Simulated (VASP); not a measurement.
# La4Hf2O (P6/mmm) in VASP: single point with PBE

Aim: the single point of La4Hf2O with PBE.

Program: VASP 6.6.1. These are calculated values, not measurements. Logs are shortened: lines on timing, memory, paths and dates and some standing lists are left out, and cuts for length are marked.

### Step 1. The cell of the first run

It takes space group P6/mmm (No. 191, hexagonal). Conventional cell: a = 6.586 Å, b = 6.586 Å, c = 5.014 Å, α = 90.00°, β = 90.00°, γ = 120.00°. Within 4.2 Å of La (site symmetry mmm) lie 4 Hf at 3.15 Å and 8 La at 3.29 to 4.14 Å and 2 O at 3.29 Å. Within 3.3 Å of La (site symmetry 6/mmm) lie 2 O at 2.51 Å. Hf (site symmetry -6m2) has 9 La at 3.15 to 3.80 Å and 3 Hf at 3.80 Å within 4.1 Å. Within 3.3 Å of O (site symmetry 6/mmm) lie 8 La at 2.51 to 3.29 Å.

The cell was generated, and may not be a known phase.

### Step 2. Single point, PBE

Contents of INCAR:

```
SYSTEM = La4Hf2O
PREC     = Accurate       ! precision mode
ENCUT    = 600            ! plane-wave cutoff, eV
EDIFF    = 1E-6           ! SCF threshold, eV
ISMEAR   = 0              ! smearing method
SIGMA    = 0.2            ! smearing width, eV
LREAL    = .False.        ! projectors in reciprocal space
LASPH    = .True.         ! aspherical terms in the spheres
NELM     = 200            ! most SCF steps
ALGO     = Normal         ! electronic algorithm
ISIF     = 2              ! what is computed and relaxed
LWAVE    = .False.        ! write WAVECAR
LCHARG   = .False.        ! write CHGCAR
GGA      = PE             ! functional
NBANDS   = 44             ! bands
GGA_COMPAT= .False.      
LMAXMIX  = 6              ! l up to which the mixer works
```

Contents of KPOINTS:

```
regular mesh
0
Gamma
  3 3 3
  0 0 0
```

Contents of POSCAR:

```
La4Hf2O
1.0
    6.5861003169      0.0000000000      0.0000000000
   -3.2930501585      5.7037301863      0.0000000000
    0.0000000000      0.0000000000      5.0142543076
La Hf O
4 2 1
Direct
    0.5000000000      0.0000000000      0.0000000000
    0.0000000000      0.5000000000      0.0000000000
    0.5000000000      0.5000000000      0.0000000000
    0.0000000000      0.0000000000      0.5000000000
    0.3333333333      0.6666666667      0.4999963228
    0.6666666667      0.3333333333      0.5000036772
    0.0000000000      0.0000000000      0.0000000000
```

Potentials or basis: VASP PAW PBE potentials, release 64 (La, Hf_pv, O).

On the command line:

```bash
> cat potpaw_PBE.64/La/POTCAR potpaw_PBE.64/Hf_pv/POTCAR potpaw_PBE.64/O/POTCAR > POTCAR
> mpirun -np 1 vasp_std > vasp.out
```

OUTCAR:

```text
SYSTEM = La4Hf2O
   PREC = Accurate
   ENCUT = 600
   EDIFF = 1E-6
   ISMEAR = 0
   LREAL = .False.
   LASPH = .True.
   NELM = 200
   ISIF = 2
   GGA = PE

 ion  position               nearest neighbor table
   1  0.500  0.000  0.000-   5 3.15   6 3.15   6 3.15   5 3.15   2 3.29   2 3.29   3 3.29   3 3.29

   2  0.000  0.500  0.000-   5 3.15   6 3.15   6 3.15   5 3.15   1 3.29   1 3.29   3 3.29   3 3.29

   3  0.500  0.500  0.000-   5 3.15   6 3.15   6 3.15   5 3.15   2 3.29   2 3.29   1 3.29   1 3.29

   4  0.000  0.000  0.500-   7 2.51   7 2.51
   5  0.333  0.667  0.500-   2 3.15   1 3.15   3 3.15   2 3.15   1 3.15   3 3.15   6 3.80   6 3.80
                             6 3.80
   6  0.667  0.333  0.500-   2 3.15   1 3.15   3 3.15   2 3.15   1 3.15   3 3.15   5 3.80   5 3.80
                             5 3.80
   7  0.000  0.000  0.000-   4 2.51   4 2.51

  LATTYP: Found a hexagonal cell.
 ALAT       =     6.5861003169
 C/A-ratio  =     0.7613388904

  Lattice vectors:

 A1 = (   6.5861003169,   0.0000000000,   0.0000000000)
 A2 = (  -3.2930501585,   5.7037301863,   0.0000000000)
 A3 = (   0.0000000000,   0.0000000000,   5.0142543076)

Analysis of symmetry for initial positions (statically):
=====================================================================
 Subroutine PRICEL returns:
 Original cell was already a primitive cell.

 Routine SETGRP: Setting up the symmetry group for a
 hexagonal supercell.

 Subroutine GETGRP returns: Found 24 space group operations
 (whereof 24 operations were pure point group operations)
 out of a pool of 24 trial point group operations.

The static configuration has the point symmetry D_6h.

Analysis of symmetry for dynamics (positions and initial velocities):
=====================================================================
 Subroutine PRICEL returns:
 Original cell was already a primitive cell.

 Routine SETGRP: Setting up the symmetry group for a
 hexagonal supercell.

 Subroutine GETGRP returns: Found 24 space group operations
 (whereof 24 operations were pure point group operations)
 out of a pool of 24 trial point group operations.

The dynamic configuration has the point symmetry D_6h.

 Subroutine INISYM returns: Found 24 space group operations
 (whereof 24 operations are pure point group operations),
 and found     1 'primitive' translations

----------------------------------------------------------------------------------------

                                     Primitive cell

  volume of cell :     188.3622

  direct lattice vectors                    reciprocal lattice vectors
     6.586100317  0.000000000  0.000000000     0.151834918  0.087661931  0.000000000
    -3.293050158  5.703730186  0.000000000     0.000000000  0.175323861  0.000000000
     0.000000000  0.000000000  5.014254308     0.000000000  0.000000000  0.199431449

  length of vectors
     6.586100317  6.586100317  5.014254308     0.175323861  0.175323861  0.199431449

  position of ions in fractional coordinates (direct lattice)
     0.500000000  0.000000000  0.000000000
     1.000000000  0.500000000  0.000000000
     0.500000000  0.500000000  0.000000000
     0.000000000  0.000000000  0.500000000
     0.333333333  0.666666667  0.499996323
     0.666666667  0.333333333  0.500003677
     0.000000000  0.000000000  0.000000000

  ion indices of the primitive-cell ions
   primitive index   ion index
                 1           1
                 2           2
                 3           3
                 4           4
                 5           5
                 6           6
                 7           7

----------------------------------------------------------------------------------------

 KPOINTS: regular mesh

Automatic generation of k-mesh.
 Grid dimensions read from file:
 generate k-points for:    3    3    3

 Generating k-lattice:

  Cartesian coordinates                     Fractional coordinates (reciprocal lattice)
     0.050611639  0.029220644  0.000000000     0.333333333 -0.000000000  0.000000000
     0.000000000  0.058441287  0.000000000     0.000000000  0.333333333  0.000000000
     0.000000000  0.000000000  0.066477150     0.000000000  0.000000000  0.333333333

  Length of vectors
     0.058441287  0.058441287  0.066477150

  Shift w.r.t. Gamma in fractional coordinates (k-lattice)
     0.000000000  0.000000000  0.000000000

 Subroutine IBZKPT returns following result:
 ===========================================

 Found      6 irreducible k-points:

 Following reciprocal coordinates:
            Coordinates               Weight
  0.000000  0.000000  0.000000      1.000000
  0.333333  0.000000  0.000000      6.000000
  0.333333  0.333333  0.000000      2.000000
  0.000000  0.000000  0.333333      2.000000
  0.333333  0.000000  0.333333     12.000000
  0.333333  0.333333  0.333333      4.000000
   k-points           NKPTS =      6   k-points in BZ     NKDIM =      6   number of bands    NBANDS=     44
   number of dos      NEDOS =    301   number of ions     NIONS =      7
   total plane-waves  NPLWV = 116640
   dimension x,y,z NGX =    54 NGY =   54 NGZ =   40
   dimension x,y,z NGXF=   108 NGYF=  108 NGZF=   80
   ions per type =               4   2   1
   NGX,Y,Z   is equivalent  to a cutoff of  13.63, 13.63, 13.26 a.u.
   NGXF,Y,Z  is equivalent  to a cutoff of  27.26, 27.26, 26.52 a.u.
 SYSTEM =  La4Hf2O
   PREC   = accura    normal or accurate (medium, high low for compatibility)
   ISTART =      0    job   : 0-new  1-cont  2-samecut
   ICHARG =      2    charge: 1-file 2-atom 10-const
   ISPIN  =      1    spin polarized calculation?
   LNONCOLLINEAR =      F non collinear calculations
   LSORBIT =      F    spin-orbit coupling
   LASPH  =      T    aspherical Exc in radial PAW
   ENCUT  =  600.0 eV  44.10 Ry    6.64 a.u.  13.15 13.15 10.01*2*pi/ulx,y,z
   NELM   =    200;   NELMIN=  2; NELMDL= -5     # of ELM steps
   EDIFF  = 0.1E-05   stopping-criterion for ELM
   LREAL  =      F    real-space projection
[... 7 lines left out ...]
   TEBEG  =    0.0;   TEEND  =   0.0 temperature during run
   PSTRESS=    0.0 pullay stress
   NELECT =      70.0000    total number of electrons
   NUPDOWN=      -1.0000    fix difference up-down
   EMIN   =  10.00;   EMAX   =-10.00  energy-range for DOS
   EFERMI =   0.00;   METHOD = LEGACY
   ISMEAR =     0;   SIGMA  =   0.20  broadening in eV -4-tet -1-fermi 0-gaus
   EFERMI_NEDOS =   21; number of points for ismear=-14 and -15
   IALGO  =     38    algorithm
   IMIX   =      4    mixing-type and parameters
     AMIX     =   0.40;   BMIX     =  1.00
     AMIX_MAG =   1.60;   BMIX_MAG =  1.00
  volume/ion in A,a.u.               =      26.91       181.59
  Fermi-wavevector in a.u.,A,eV,Ry     =   1.177000  2.224207 18.848530  1.385328
  Thomas-Fermi vector in A             =   2.313354
   LORBIT       =      0    0 simple, 1 ext, 2 COOP (PROOUT), +10 PAW based schemes
   GGA     = PE    functional components
   LHFCALC =     F    Hartree Fock is set to
   AEXX    =    0.0000 exact exchange contribution
   IVDW    =     0    specifies the selected vdW correction
   LEPSILON=     F    determine dielectric tensor
   LRPA    =     F    only Hartree local field effects (RPA)
 non-spin polarized calculation
 Gauss-broadening in eV      SIGMA  =   0.20
  energy-cutoff  :      600.00
  volume of cell :      188.36
 maximum number of plane-waves:      6309
 NGX is ok and might be reduce to    54

 number of electron      69.9999997 magnetization

 Free energy of the ion-electron system (eV)
  ---------------------------------------------------
  ext. energy  EPLUGINS =         0.00000000
  ---------------------------------------------------
  free energy    TOTEN  =       -45.91862558 eV

  energy without entropy =      -45.72428559  energy(sigma->0) =      -45.82145559

 E-fermi :   7.4283     XC(G=0): -10.2319

 val. band max:        7.3957932207   @ k =   0.0000   0.0000   0.3333
 cond. band min:       7.4370032435   @ k =   0.3333   0.0000   0.3333
 fundamental gap:      0.0412100228
 Fermi energy:         7.4282976061

 k-point     1 :       0.0000    0.0000    0.0000
  band No.  band energies     occupation
      1     -25.0253      2.00000
      2     -24.9522      2.00000
      3     -24.6147      2.00000
      4     -24.6147      2.00000
      5     -23.3628      2.00000
      6     -23.3425      2.00000
[... 36 lines left out ...]
     43       9.4440      0.00000
     44       9.6429      0.00000

 k-point     2 :       0.3333    0.0000    0.0000
  band No.  band energies     occupation
      1     -24.9978      2.00000
      2     -24.9046      2.00000
      3     -24.6956      2.00000
      4     -24.6156      2.00000
      5     -23.3585      2.00000
      6     -23.3468      2.00000
[... 36 lines left out ...]
     43       9.2214      0.00000
     44       9.3220      0.00000

 k-point     3 :       0.3333    0.3333    0.0000
  band No.  band energies     occupation
      1     -24.9920      2.00000
      2     -24.8051      2.00000
      3     -24.8051      2.00000
      4     -24.6147      2.00000
      5     -23.3527      2.00000
      6     -23.3527      2.00000
[... 36 lines left out ...]
     43       9.3218      0.00000
     44       9.5949      0.00000

 k-point     4 :       0.0000    0.0000    0.3333
  band No.  band energies     occupation
      1     -25.0573      2.00000
      2     -24.9801      2.00000
      3     -24.5895      2.00000
      4     -24.5895      2.00000
      5     -23.3514      2.00000
      6     -23.2843      2.00000
[... 36 lines left out ...]
     43       9.1256      0.00000
     44       9.1569      0.00000

 k-point     5 :       0.3333    0.0000    0.3333
  band No.  band energies     occupation
      1     -24.9904      2.00000
      2     -24.9580      2.00000
      3     -24.6973      2.00000
      4     -24.5903      2.00000
      5     -23.3321      2.00000
      6     -23.2869      2.00000
[... 36 lines left out ...]
     43       9.2009      0.00000
     44       9.3134      0.00000

 k-point     6 :       0.3333    0.3333    0.3333
  band No.  band energies     occupation
      1     -24.9857      2.00000
      2     -24.8346      2.00000
      3     -24.8346      2.00000
      4     -24.5907      2.00000
      5     -23.3089      2.00000
      6     -23.3089      2.00000
[... 36 lines left out ...]
     43       9.4242      0.00000
     44       9.4525      0.00000

------------------------ aborting loop because EDIFF is reached ----------------------------------------

  FORCE on cell =-STRESS in cart. coord.  units (eV):
  Direction    XX          YY          ZZ          XY          YZ          ZX
  --------------------------------------------------------------------------------------
  -------------------------------------------------------------------------------------
  Total        0.2132207      0.2132207     -0.2458597     -0.0000000      0.0000000      0.0000000
  in kB        1.8136201      1.8136201     -2.0912417     -0.0000000      0.0000000      0.0000000
  external PRESSURE =       0.5119995 kB  Pullay stress =       0.0000000 kB

 VOLUME and BASIS-vectors are now :
 -----------------------------------------------------------------------------
  energy-cutoff  :      600.00
  volume of cell :      188.36
      direct lattice vectors                 reciprocal lattice vectors
     6.586100317  0.000000000  0.000000000     0.151834918  0.087661931  0.000000000
    -3.293050158  5.703730186  0.000000000     0.000000000  0.175323861  0.000000000
     0.000000000  0.000000000  5.014254308     0.000000000  0.000000000  0.199431449

 POSITION                                       TOTAL-FORCE (eV/Angst)
 -----------------------------------------------------------------------------------
      3.29305      0.00000      0.00000         0.000000      0.000000      0.000000
     -1.64653      2.85187      0.00000        -0.000000      0.000000      0.000000
      1.64653      2.85187      0.00000        -0.000000      0.000000      0.000000
      0.00000      0.00000      2.50713         0.000000      0.000000      0.000000
     -0.00000      3.80249      2.50711         0.000000      0.000000      0.000000
      3.29305      1.90124      2.50715        -0.000000      0.000000      0.000000
      0.00000      0.00000      0.00000         0.000000      0.000000      0.000000
 -----------------------------------------------------------------------------------
    total drift:                                0.000000     -0.000000      0.000000

  FREE ENERGIE OF THE ION-ELECTRON SYSTEM (eV)
  ---------------------------------------------------
  free  energy   TOTEN  =       -45.9186255770 eV

  energy  without entropy=      -45.7242855946  energy(sigma->0) =      -45.82145559
```

Run time: 2.7 min. Hardware: 1 thread of Intel Xeon 8481C, shared host; peak memory 0.38 GiB.

Results:

* Free energy: -45.9186 eV
* Pressure: 0.1 GPa
* Band gap on the k mesh: zero (bands 35 and 36 overlap by 0.22 eV)

Stress tensor (GPa, compression positive):
```
 0.18  0.00  0.00
 0.00  0.18  0.00
 0.00  0.00 -0.21
```

Caveat: the k points lie up to 0.42 Å⁻¹ apart; spin-orbit coupling is left out, which moves the levels of the heavy elements.

The gap in the log of VASP goes by the Fermi energy; the results here count the filled bands.